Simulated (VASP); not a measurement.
A run of VASP 6.6.1 is set up as follows.

Contents of INCAR:

```
PREC = Accurate
ENCUT = 450
EDIFF = 1E-7
ISMEAR = 0
SIGMA = 0.01
LREAL = False
LASPH = True
NELM = 120
ALGO = Normal
ISIF = 2
LWAVE = False
LCHARG = False
GGA = PS
IBRION = 2
NSW = 80
EDIFFG = -0.01
GGA_COMPAT = False
NELMIN = 4
NELMDL = -8
```

The input KPOINTS:

```
regular mesh
0
Gamma
  1 1 1
```

Contents of POSCAR:

```
Cl
1.0
   12.0000000000      0.0000000000      0.0000000000
    0.0000000000     12.5000000000      0.0000000000
    0.0000000000      0.0000000000     13.0000000000
Cl
2
Direct
    0.4500000000      0.4700000000      0.4230769231
    0.4500000000      0.4700000000      0.5769230769
```

Potentials or basis: VASP PAW PBE potentials, release 64 (Cl).

Command:

```bash
$ cat potpaw_PBE.64/Cl/POTCAR > POTCAR
$ mpirun -np 1 vasp_gam > vasp.out
```

(1) Estimate the gap between the frontier levels.

(2) What does it give for the energy gained by relaxing?

Answers

(1) 3.12 eV.

(2) 1.9 meV/atom.

The PBEsol relaxation behind this (2 atoms in its input) took 4.7 min of wall time on one MPI rank of Intel Xeon 8481C. The host was shared with other jobs, which can slow a run.
